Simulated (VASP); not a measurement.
# GaP (R3m) in VASP: relaxation of the atoms with PBEsol

Aim: the relaxation of the atoms of GaP with PBEsol.

All numbers are computed with VASP 6.6.1; they aren't measurements. Logs are shortened: lines on timing, memory, paths and dates and some standing lists are left out, and cuts for length are marked.

### 1 The cell of the first run

The structure is trigonal, space group R3m (No. 160). The conventional cell has a = 3.855 Å, b = 3.855 Å, c = 9.325 Å, α = 90.00°, β = 90.00°, γ = 120.00°. Within 3.1 Å of Ga (site symmetry 3m) lie 4 P at 2.33 to 2.36 Å. P (site symmetry 3m) has 4 Ga at 2.33 to 2.36 Å within 3.1 Å.

### 2 Relaxation of the atoms, PBEsol (strained cell)

Input file INCAR:

```
SYSTEM = GaP
ALGO = Normal
EDIFF = 1E-7
EDIFFG = -0.002
ENCUT = 450
GGA = PS
GGA_COMPAT = .FALSE.
IBRION = 2
ISIF = 2
ISMEAR = 0
LASPH = .TRUE.
LCHARG = .FALSE.
LREAL = .FALSE.
LWAVE = .FALSE.
NELM = 120
NELMIN = 4
NSW = 60
PREC = Accurate
SIGMA = 0.02
```

Input file KPOINTS:

```
k-points
0
G
  9 9 9
  0 0 0
```

Input file POSCAR:

```
GaP
1.0
   -0.0226602071      2.7033627110      2.7033627110
    2.7033627110     -0.0226602071      2.7033627110
    2.7033627110      2.7033627110     -0.0226602071
Ga P
1 1
Direct
    0.0000000000      0.0000000000      0.0000000000
    0.2500000000      0.2500000000      0.2500000000
```

Potentials or basis: VASP PAW PBE potentials, release 64 (Ga_d, P).

Command:

```
> cat potpaw_PBE.64/Ga_d/POTCAR potpaw_PBE.64/P/POTCAR > POTCAR
> mpirun -np 1 vasp_std > vasp.out
```

OUTCAR:

```text
SYSTEM = GaP
   EDIFF = 1E-7
   EDIFFG = -0.002
   ENCUT = 450
   GGA = PS
   IBRION = 2
   ISIF = 2
   ISMEAR = 0
   LASPH = .TRUE.
   LREAL = .FALSE.
   NELM = 120
   NELMIN = 4
   NSW = 60
   PREC = Accurate

 ion  position               nearest neighbor table
   1  0.000  0.000  0.000-   2 2.33   2 2.36   2 2.36   2 2.36
   2  0.250  0.250  0.250-   1 2.33   1 2.36   1 2.36   1 2.36

  LATTYP: Found a trigonal (rhomboedric) cell.
 ALAT       =     3.8231993643
 COS(alpha) =     0.4916005000

  Lattice vectors:

 A1 = (  -0.0226602071,   2.7033627110,   2.7033627110)
 A2 = (   2.7033627110,  -0.0226602071,   2.7033627110)
 A3 = (   2.7033627110,   2.7033627110,  -0.0226602071)

Analysis of symmetry for initial positions (statically):
=====================================================================
 Subroutine PRICEL returns:
 Original cell was already a primitive cell.

 Routine SETGRP: Setting up the symmetry group for a
 trigonal (rhombohedral) supercell.

 Subroutine GETGRP returns: Found  6 space group operations
 (whereof  6 operations were pure point group operations)
 out of a pool of 12 trial point group operations.

The static configuration has the point symmetry C_3v.

Analysis of symmetry for dynamics (positions and initial velocities):
=====================================================================
 Subroutine PRICEL returns:
 Original cell was already a primitive cell.

 Routine SETGRP: Setting up the symmetry group for a
 trigonal (rhombohedral) supercell.

 Subroutine GETGRP returns: Found  6 space group operations
 (whereof  6 operations were pure point group operations)
 out of a pool of 12 trial point group operations.

The dynamic configuration has the point symmetry C_3v.

 Subroutine INISYM returns: Found  6 space group operations
 (whereof  6 operations are pure point group operations),
 and found     1 'primitive' translations

----------------------------------------------------------------------------------------

                                     Primitive cell

  volume of cell :      40.0101

  direct lattice vectors                    reciprocal lattice vectors
    -0.022660207  2.703362711  2.703362711    -0.182645428  0.184189345  0.184189345
     2.703362711 -0.022660207  2.703362711     0.184189345 -0.182645428  0.184189345
     2.703362711  2.703362711 -0.022660207     0.184189345  0.184189345 -0.182645428

  length of vectors
     3.823199364  3.823199364  3.823199364     0.318136421  0.318136421  0.318136421

  position of ions in fractional coordinates (direct lattice)
     0.000000000  0.000000000  0.000000000
     0.250000000  0.250000000  0.250000000

  ion indices of the primitive-cell ions
   primitive index   ion index
                 1           1
                 2           2

----------------------------------------------------------------------------------------

 KPOINTS: k-points

Automatic generation of k-mesh.
 Grid dimensions read from file:
 generate k-points for:    9    9    9

 Generating k-lattice:

  Cartesian coordinates                     Fractional coordinates (reciprocal lattice)
    -0.020293936  0.020465483  0.020465483     0.111111111  0.000000000  0.000000000
     0.020465483 -0.020293936  0.020465483     0.000000000  0.111111111  0.000000000
     0.020465483  0.020465483 -0.020293936     0.000000000  0.000000000  0.111111111

  Length of vectors
     0.035348491  0.035348491  0.035348491

  Shift w.r.t. Gamma in fractional coordinates (k-lattice)
     0.000000000  0.000000000  0.000000000

[... 59 lines left out ...]
   TEBEG  =    0.0;   TEEND  =   0.0 temperature during run
   PSTRESS=    0.0 pullay stress
   NELECT =      18.0000    total number of electrons
   NUPDOWN=      -1.0000    fix difference up-down
   EMIN   =  10.00;   EMAX   =-10.00  energy-range for DOS
   EFERMI =   0.00;   METHOD = LEGACY
   ISMEAR =     0;   SIGMA  =   0.02  broadening in eV -4-tet -1-fermi 0-gaus
   EFERMI_NEDOS =   21; number of points for ismear=-14 and -15
   IALGO  =     38    algorithm
   IMIX   =      4    mixing-type and parameters
     AMIX     =   0.40;   BMIX     =  1.00
     AMIX_MAG =   1.60;   BMIX_MAG =  1.00
  volume/ion in A,a.u.               =      20.01       135.00
  Fermi-wavevector in a.u.,A,eV,Ry     =   1.254419  2.370508 21.409673  1.573567
  Thomas-Fermi vector in A             =   2.388225
   LORBIT       =      0    0 simple, 1 ext, 2 COOP (PROOUT), +10 PAW based schemes
   GGA     = PS    functional components
   LHFCALC =     F    Hartree Fock is set to
   AEXX    =    0.0000 exact exchange contribution
   IVDW    =     0    specifies the selected vdW correction
   LEPSILON=     F    determine dielectric tensor
   LRPA    =     F    only Hartree local field effects (RPA)
 conjugate gradient relaxation of ions
 non-spin polarized calculation
 Gauss-broadening in eV      SIGMA  =   0.02
  energy-cutoff  :      450.00
  volume of cell :       40.01
 maximum number of plane-waves:       887
   NGX = 13   NGY = 13   NGZ = 13

--------------------------------------- Ionic step        1  -------------------------------------------

 number of electron      18.0000012 magnetization

 Free energy of the ion-electron system (eV)
  ---------------------------------------------------
  ext. energy  EPLUGINS =         0.00000000
  ---------------------------------------------------
  free energy    TOTEN  =        -9.91942924 eV

  energy without entropy =       -9.91942924  energy(sigma->0) =       -9.91942924

------------------------ aborting loop because EDIFF is reached ----------------------------------------

  FORCE on cell =-STRESS in cart. coord.  units (eV):
  Direction    XX          YY          ZZ          XY          YZ          ZX
  --------------------------------------------------------------------------------------
  -------------------------------------------------------------------------------------
  Total        0.0784212      0.0784212      0.0784212      0.1960644      0.1960644      0.1960644
  in kB        3.1403259      3.1403259      3.1403259      7.8512735      7.8512735      7.8512735
  external PRESSURE =       3.1403259 kB  Pullay stress =       0.0000000 kB

 VOLUME and BASIS-vectors are now :
 -----------------------------------------------------------------------------
  energy-cutoff  :      450.00
  volume of cell :       40.01
      direct lattice vectors                 reciprocal lattice vectors
    -0.022660207  2.703362711  2.703362711    -0.182645428  0.184189345  0.184189345
     2.703362711 -0.022660207  2.703362711     0.184189345 -0.182645428  0.184189345
     2.703362711  2.703362711 -0.022660207     0.184189345  0.184189345 -0.182645428

 POSITION                                       TOTAL-FORCE (eV/Angst)
 -----------------------------------------------------------------------------------
      0.00000      0.00000      0.00000        -0.068661     -0.068661     -0.068661
      1.34602      1.34602      1.34602         0.068661      0.068661      0.068661
 -----------------------------------------------------------------------------------
    total drift:                               -0.000058     -0.000058     -0.000058

  FREE ENERGIE OF THE ION-ELECTRON SYSTEM (eV)
  ---------------------------------------------------
  free  energy   TOTEN  =        -9.9194292395 eV

  energy  without entropy=       -9.9194292395  energy(sigma->0) =       -9.91942924

--------------------------------------- Ionic step        2  -------------------------------------------

 number of electron      18.0000011 magnetization

 Free energy of the ion-electron system (eV)
  ---------------------------------------------------
  ext. energy  EPLUGINS =         0.00000000
  ---------------------------------------------------
  free energy    TOTEN  =        -9.92009909 eV

  energy without entropy =       -9.92009909  energy(sigma->0) =       -9.92009909

 E-fermi :   4.8847     XC(G=0): -10.0747

 val. band max:        4.7539060280   @ k =   0.0000   0.0000   0.0000
 cond. band min:       6.1271179769   @ k =   0.4444   0.4444  -0.0000
 fundamental gap:      1.3732119489
 Fermi energy:         4.8847479278

 k-point     1 :       0.0000    0.0000    0.0000
  band No.  band energies     occupation
      1      -9.8735      2.00000
      2      -9.8730      2.00000
      3      -9.8730      2.00000
      4      -9.7688      2.00000
      5      -9.7688      2.00000
      6      -7.9248      2.00000
      7       4.6550      2.00000
      8       4.6550      2.00000
      9       4.7539      2.00000
     10       6.5262      0.00000
     11       8.4637      0.00000
     12       8.4637      0.00000
     13       8.6210      0.00000
[... 354 lines left out ...]
  band No.  band energies     occupation
      1      -9.9933      2.00000
      2      -9.8078      2.00000
      3      -9.8058      2.00000
      4      -9.8057      2.00000
      5      -9.7465      2.00000
      6      -5.0882      2.00000
      7      -1.8952      2.00000
      8       1.9359      2.00000
      9       2.0398      2.00000
     10       6.1271      0.00000
     11       6.5877      0.00000
     12      14.7996      0.00000
     13      14.8401      0.00000

 [... further k-points ...]

------------------------ aborting loop because EDIFF is reached ----------------------------------------

  FORCE on cell =-STRESS in cart. coord.  units (eV):
  Direction    XX          YY          ZZ          XY          YZ          ZX
  --------------------------------------------------------------------------------------
  -------------------------------------------------------------------------------------
  Total        0.0727495      0.0727495      0.0727495      0.1405538      0.1405538      0.1405538
  in kB        2.9132077      2.9132077      2.9132077      5.6283875      5.6283875      5.6283875
  external PRESSURE =       2.9132077 kB  Pullay stress =       0.0000000 kB

 VOLUME and BASIS-vectors are now :
 -----------------------------------------------------------------------------
  energy-cutoff  :      450.00
  volume of cell :       40.01
      direct lattice vectors                 reciprocal lattice vectors
    -0.022660207  2.703362711  2.703362711    -0.182645428  0.184189345  0.184189345
     2.703362711 -0.022660207  2.703362711     0.184189345 -0.182645428  0.184189345
     2.703362711  2.703362711 -0.022660207     0.184189345  0.184189345 -0.182645428

 POSITION                                       TOTAL-FORCE (eV/Angst)
 -----------------------------------------------------------------------------------
      5.38075      5.38075      5.38075         0.000719      0.000719      0.000719
      1.34933      1.34933      1.34933        -0.000719     -0.000719     -0.000719
 -----------------------------------------------------------------------------------
    total drift:                                0.000135      0.000135      0.000135

  FREE ENERGIE OF THE ION-ELECTRON SYSTEM (eV)
  ---------------------------------------------------
  free  energy   TOTEN  =        -9.9200990943 eV

  energy  without entropy=       -9.9200990943  energy(sigma->0) =       -9.92009909

 reached required accuracy - stopping structural energy minimisation
```

It took 98 s on 1 thread of Oxide Virtual Turin-like, shared host; peak memory 0.15 GiB.

Results:

| Item | Value |
| --- | --- |
| Free energy | -9.9201 eV |
| Energy gained by relaxing | 0.3 meV/atom |
| Ionic steps | 2 |
| Pressure after relaxing | 0.3 GPa |
| Band gap on the k mesh | 1.37 eV (least direct gap 1.77 eV) |

Stress tensor (GPa, compression positive):
```
0.29 0.56 0.56
0.56 0.29 0.56
0.56 0.56 0.29
```

Step by step:
| step | energy change (eV) | largest force (eV/Å) | pressure (GPa) |
| --- | --- | --- | --- |
| 1 | 0.0000 | 0.1189 | 0.31 |
| 2 | -0.0007 | 0.0012 | 0.29 |

Final structure:
```
Ga P
1.0
    -0.02266    2.70336    2.70336
     2.70336   -0.02266    2.70336
     2.70336    2.70336   -0.02266
Ga P
1 1
Direct
  0.99938 0.99938 0.99938
  0.25062 0.25062 0.25062
```

Levels at points of the mesh, in eV from the valence-band top:
| k point | band 5 | band 6 | band 7 | band 8 | band 9 | band 10 | band 11 | band 12 | band 13 |
| --- | --- | --- | --- | --- | --- | --- | --- | --- | --- |
| (0.00, 0.00, 0.00) | -14.52 | -12.68 | -0.10 | -0.10 | 0.00 | 1.77 | 3.71 | 3.71 | 3.87 |

Caveat: the cell differs from its parent crystal (strained cell); the PAW data sets were made with another functional, which shifts forces and pressure a little. A k mesh can miss the band edges.
